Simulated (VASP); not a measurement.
# SnO2 (P4_2/mnm) in VASP: single point with LDA

Aim: the single point of SnO2 with LDA.

Everything below comes from runs of VASP 6.6.1. Logs are shortened: lines on timing, memory, paths and dates and some standing lists are left out, and cuts for length are marked.

**1. The cell of the first run**

The structure is tetragonal, space group P4_2/mnm (No. 136). The conventional cell has a = 4.720 Å, b = 4.720 Å, c = 3.189 Å, α = 90.00°, β = 90.00°, γ = 90.00°. Within 2.7 Å of Sn (site symmetry mmm) lie 6 O at 2.04 to 2.05 Å. Within 2.7 Å of O (site symmetry m2m) lie 3 Sn at 2.04 to 2.05 Å and 1 O at 2.59 Å.

**2. Single point, LDA**

INCAR

```
SYSTEM = SnO2
ALGO = Normal ; EDIFF = 1E-6
ENCUT = 600 ; GGA_COMPAT = .FALSE.
ISIF = 2 ; ISMEAR = 0
LASPH = .TRUE. ; LCHARG = .FALSE.
LREAL = .FALSE. ; LWAVE = .FALSE.
NBANDS = 35 ; NELM = 120
PREC = Accurate ; SIGMA = 0.02
```

KPOINTS

```
k-points
0
G
  6 6 8
  0 0 0
```

POSCAR

```
SnO2
1.0
    4.7201607869      0.0000000000      0.0000000000
    0.0000000000      4.7201607869      0.0000000000
    0.0000000000      0.0000000000      3.1887079791
Sn O
2 4
Direct
    0.0000000000      0.0000000000      0.0000000000
    0.5000000000      0.5000000000      0.5000000000
    0.3060739843      0.3060739843      0.0000000000
    0.1939260157      0.8060739843      0.5000000000
    0.6939260157      0.6939260157      0.0000000000
    0.8060739843      0.1939260157      0.5000000000
```

Potentials or basis: VASP PAW LDA potentials, release 64 (Sn_d, O).

Launch:

```console
$ cat potpaw_LDA.64/Sn_d/POTCAR potpaw_LDA.64/O/POTCAR > POTCAR
$ mpirun -np 1 vasp_std > vasp.out
```

OUTCAR:

```text
SYSTEM = SnO2
   EDIFF = 1E-6
   ENCUT = 600
   ISIF = 2
   ISMEAR = 0
   LASPH = .TRUE.
   LREAL = .FALSE.
   NELM = 120
   PREC = Accurate

 ion  position               nearest neighbor table
   1  0.000  0.000  0.000-   3 2.04   5 2.04   4 2.05   6 2.05   4 2.05   6 2.05   2 3.70   2 3.70
                             2 3.70   2 3.70   2 3.70   2 3.70   2 3.70   2 3.70
   2  0.500  0.500  0.500-   4 2.04   6 2.04   5 2.05   3 2.05   3 2.05   5 2.05   1 3.70   1 3.70
                             1 3.70   1 3.70   1 3.70   1 3.70   1 3.70   1 3.70
   3  0.306  0.306  0.000-   1 2.04   2 2.05   2 2.05
   4  0.194  0.806  0.500-   2 2.04   1 2.05   1 2.05
   5  0.694  0.694  0.000-   1 2.04   2 2.05   2 2.05
   6  0.806  0.194  0.500-   2 2.04   1 2.05   1 2.05

  LATTYP: Found a simple tetragonal cell.
 ALAT       =     4.7201607869
 C/A-ratio  =     0.6755507117

  Lattice vectors:

 A1 = (   4.7201607869,   0.0000000000,   0.0000000000)
 A2 = (   0.0000000000,   4.7201607869,   0.0000000000)
 A3 = (   0.0000000000,   0.0000000000,   3.1887079791)

Analysis of symmetry for initial positions (statically):
=====================================================================
 Subroutine PRICEL returns:
 Original cell was already a primitive cell.

 Routine SETGRP: Setting up the symmetry group for a
 simple tetragonal supercell.

 Subroutine GETGRP returns: Found 16 space group operations
 (whereof  8 operations were pure point group operations)
 out of a pool of 16 trial point group operations.

The static configuration has the point symmetry D_2h.
 The point group associated with its full space group is D_4h.

Analysis of symmetry for dynamics (positions and initial velocities):
=====================================================================
 Subroutine PRICEL returns:
 Original cell was already a primitive cell.

 Routine SETGRP: Setting up the symmetry group for a
 simple tetragonal supercell.

 Subroutine GETGRP returns: Found 16 space group operations
 (whereof  8 operations were pure point group operations)
 out of a pool of 16 trial point group operations.

The dynamic configuration has the point symmetry D_2h.
 The point group associated with its full space group is D_4h.

 Subroutine INISYM returns: Found 16 space group operations
 (whereof  8 operations are pure point group operations),
 and found     1 'primitive' translations

----------------------------------------------------------------------------------------

                                     Primitive cell

  volume of cell :      71.0442

  direct lattice vectors                    reciprocal lattice vectors
[... 101 lines left out ...]
   ISIF   =      2    stress and relaxation
   ISYM   =      2    0-nonsym 1-usesym 2-fastsym
   POTIM  = 0.5000    time-step for ionic-motion
   TEBEG  =    0.0;   TEEND  =   0.0 temperature during run
   PSTRESS=    0.0 pullay stress
   NELECT =      52.0000    total number of electrons
   NUPDOWN=      -1.0000    fix difference up-down
   EMIN   =  10.00;   EMAX   =-10.00  energy-range for DOS
   EFERMI =   0.00;   METHOD = LEGACY
   ISMEAR =     0;   SIGMA  =   0.02  broadening in eV -4-tet -1-fermi 0-gaus
   EFERMI_NEDOS =   21; number of points for ismear=-14 and -15
   IALGO  =     38    algorithm
   IMIX   =      4    mixing-type and parameters
     AMIX     =   0.40;   BMIX     =  1.00
     AMIX_MAG =   1.60;   BMIX_MAG =  1.00
  volume/ion in A,a.u.               =      11.84        79.90
  Fermi-wavevector in a.u.,A,eV,Ry     =   1.475366  2.788038 29.615876  2.176705
  Thomas-Fermi vector in A             =   2.590024
   LORBIT       =      0    0 simple, 1 ext, 2 COOP (PROOUT), +10 PAW based schemes
   GGA     = CA    functional components
   LHFCALC =     F    Hartree Fock is set to
   AEXX    =    0.0000 exact exchange contribution
   IVDW    =     0    specifies the selected vdW correction
   LEPSILON=     F    determine dielectric tensor
   LRPA    =     F    only Hartree local field effects (RPA)
 non-spin polarized calculation
 Gauss-broadening in eV      SIGMA  =   0.02
  energy-cutoff  :      600.00
  volume of cell :       71.04
 maximum number of plane-waves:      2401
 NGX is ok and might be reduce to    40

 number of electron      51.9999992 magnetization

 Free energy of the ion-electron system (eV)
  ---------------------------------------------------
  ext. energy  EPLUGINS =         0.00000000
  ---------------------------------------------------
  free energy    TOTEN  =       -42.28957340 eV

  energy without entropy =      -42.28957340  energy(sigma->0) =      -42.28957340

 E-fermi :   6.0387     XC(G=0): -11.8385

 val. band max:        5.9495253351   @ k =   0.0000   0.0000   0.0000
 cond. band min:       7.1642171141   @ k =   0.0000   0.0000   0.0000
 fundamental gap:      1.2146917790
 Fermi energy:         6.0387378441

 k-point     1 :       0.0000    0.0000    0.0000
  band No.  band energies     occupation
      1     -15.0696      2.00000
      2     -14.2864      2.00000
      3     -14.0087      2.00000
      4     -13.9897      2.00000
      5     -13.9897      2.00000
      6     -13.9118      2.00000
[... 901 lines left out ...]
     34      18.1517      0.00000
     35      18.3378      0.00000

 [... further k-points ...]

------------------------ aborting loop because EDIFF is reached ----------------------------------------

  FORCE on cell =-STRESS in cart. coord.  units (eV):
  Direction    XX          YY          ZZ          XY          YZ          ZX
  --------------------------------------------------------------------------------------
  -------------------------------------------------------------------------------------
  Total        0.4478312      0.4478312      0.6892249      0.0000000      0.0000000      0.0000000
  in kB       10.0994248     10.0994248     15.5432982      0.0000000      0.0000000      0.0000000
  external PRESSURE =      11.9140493 kB  Pullay stress =       0.0000000 kB

 VOLUME and BASIS-vectors are now :
 -----------------------------------------------------------------------------
  energy-cutoff  :      600.00
  volume of cell :       71.04
      direct lattice vectors                 reciprocal lattice vectors
     4.720160787  0.000000000  0.000000000     0.211857190  0.000000000  0.000000000
     0.000000000  4.720160787  0.000000000     0.000000000  0.211857190  0.000000000
     0.000000000  0.000000000  3.188707979     0.000000000  0.000000000  0.313606641

 POSITION                                       TOTAL-FORCE (eV/Angst)
 -----------------------------------------------------------------------------------
      0.00000      0.00000      0.00000        -0.000000      0.000000     -0.000000
      2.36008      2.36008      1.59435        -0.000000      0.000000     -0.000000
      1.44472      1.44472      0.00000        -0.018628     -0.018628      0.000000
      0.91536      3.80480      1.59435         0.018628     -0.018628     -0.000000
      3.27544      3.27544      0.00000         0.018628      0.018628     -0.000000
      3.80480      0.91536      1.59435        -0.018628      0.018628     -0.000000
 -----------------------------------------------------------------------------------
    total drift:                                0.000000     -0.000000     -0.000000

  FREE ENERGIE OF THE ION-ELECTRON SYSTEM (eV)
  ---------------------------------------------------
  free  energy   TOTEN  =       -42.2895733966 eV

  energy  without entropy=      -42.2895733966  energy(sigma->0) =      -42.28957340
```

stdout:

```text
POSCAR found type information on POSCAR SnO
 POSCAR found :  2 types and       6 ions
 scaLAPACK will be used
 LDA part: xc-table for (Slater(with rela. corr.)+CA(PZ))
 , standard interpolation
 POSCAR, INCAR and KPOINTS ok, starting setup
 FFT: planning ... GRIDC
 FFT: planning ... GRID_SOFT
 FFT: planning ... GRID
 WAVECAR not read
 entering main loop
```

Wall time 1.9 min (1 thread of Intel Xeon (Emerald Rapids), shared host); peak memory 0.25 GiB.

What came out:

| Item | Value |
| --- | --- |
| Free energy | -42.2896 eV |
| Pressure | 1.2 GPa |
| Largest force | 0.026 eV/Å |
| Band gap on the k mesh | 1.21 eV |

Forces in eV/Å, atoms in the order of the input:
```
Sn   0.000  0.000  0.000
Sn   0.000  0.000  0.000
O   -0.019 -0.019  0.000
O    0.019 -0.019  0.000
O    0.019  0.019  0.000
O   -0.019  0.019  0.000
```

Caveat: spin-orbit coupling is left out, which moves the levels of the heavy elements. A hybrid or GW would open this gap; LDA tends to underestimate it.
